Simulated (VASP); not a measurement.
A run of VASP 6.6.1:

Contents of INCAR:

```
PREC = Accurate
ENCUT = 520
EDIFF = 1E-6
ISMEAR = -1
SIGMA = 0.1
LREAL = False
LASPH = True
NELM = 80
ALGO = Normal
ISIF = 2
LWAVE = False
LCHARG = False
GGA = PE
NBANDS = 30
```

Contents of KPOINTS:

```
regular mesh
0
Gamma
  6 6 6
```

File POSCAR:

```
ZrIO4
1.0
    0.0000000000     -1.8556205343      3.0010471227
    1.0938486138     -1.4989445061     -3.0010451476
    6.6253556087      0.3047580560      0.1884393292
O I Zr
4 1 1
Direct
    0.6291548440      0.2583096881      0.1125354679
    0.3708451560      0.7416903119      0.8874645321
    0.8785543816      0.7571087632      0.3643368551
    0.1214456184      0.2428912368      0.6356631449
    0.5000000000      0.0000000000      0.5000000000
    0.0000000000      0.0000000000      0.0000000000
```

Potentials or basis: VASP PAW PBE potentials, release 64 (O, I, Zr_sv).

The run is started by

```bash
$ cat potpaw_PBE.64/O/POTCAR potpaw_PBE.64/I/POTCAR potpaw_PBE.64/Zr_sv/POTCAR > POTCAR
$ mpirun -np 1 vasp_std > vasp.out
```

Hardware: 1 thread of Intel Xeon 8481C (shared host).

**Question.** How long does it take, and how much memory?

**Answer.** Run time: 67 s on 1 thread of Intel Xeon 8481C, with other jobs on the host, peak memory 0.22 GiB. Counts: scf iterations 18, k points 32.
